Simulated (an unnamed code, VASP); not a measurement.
One calculation of BaMgPF, two programs

```
CELL_PARAMETERS angstrom
4.33386 0.00000 0.00000
0.00000 4.33386 0.00000
0.00000 0.00000 9.57329
ATOMIC_POSITIONS crystal
Ba 0.50000 0.00000 0.16055
Ba 0.00000 0.50000 0.83945
P 0.50000 0.00000 0.65313
P 0.00000 0.50000 0.34687
Mg 0.50000 0.50000 0.50000
Mg 0.00000 0.00000 0.50000
F 0.50000 0.50000 0.00000
F 0.00000 0.00000 0.00000
```

Alike in both runs: task relaxation of cell and atoms; functional PBEsol; k mesh 6 × 6 × 4; occupations gaussian, width 0.02 eV; no spin polarisation.

|  | VASP | unnamed code |
| --- | --- | --- |
| version | VASP 6.6.1 | unnamed code |
| potentials or method | VASP PAW PBE potentials, release 64 (Ba_sv, P, Mg, F) | scalar-relativistic, plane waves, PAW |
| plane-wave cutoff (eV) | 600 | 420 |
| valence electrons in the cell | 48 | 64 |

|  | VASP | unnamed code | unnamed code less VASP |
| --- | --- | --- | --- |
| gap on the k mesh at the Fermi level, each at its own relaxed structure (eV) | 1.67 | 1.68 | +0.007 |
| relaxed volume (Å³/atom) | 21.78 | 21.53 | -0.249 |
| relaxed length of the cell vector where the two differ most in proportion (Å) | 9.437 | 9.381 | -0.0562 |

VASP's potentials were made for PBE, not for PBEsol. VASP's potentials hold 48 valence electrons a cell and the unnamed code's 64, so a difference there can come from the potentials and not from the codes.

Spin-orbit coupling is off throughout.

How long it took:

|  | VASP | unnamed code |
| --- | --- | --- |
| wall time | not given | 38 s |
| run on | 1 core | 4 threads |
| processor | Intel Xeon Platinum 8259CL (Skylake/Cascade Lake) | Arm Neoverse V2 |
| launch command | `mpirun -np 1 vasp_std > vasp.out` | `dft run input.yaml --threads 4 --pin off --max-ram 10240MiB --backend cpu --events-out ev --progress --plain --runs-dir out` |

Each time is that of a single run on a shared host, so it is rough. The unnamed code's time covers its whole relaxation, of 9 steps. The unnamed code was a development build.
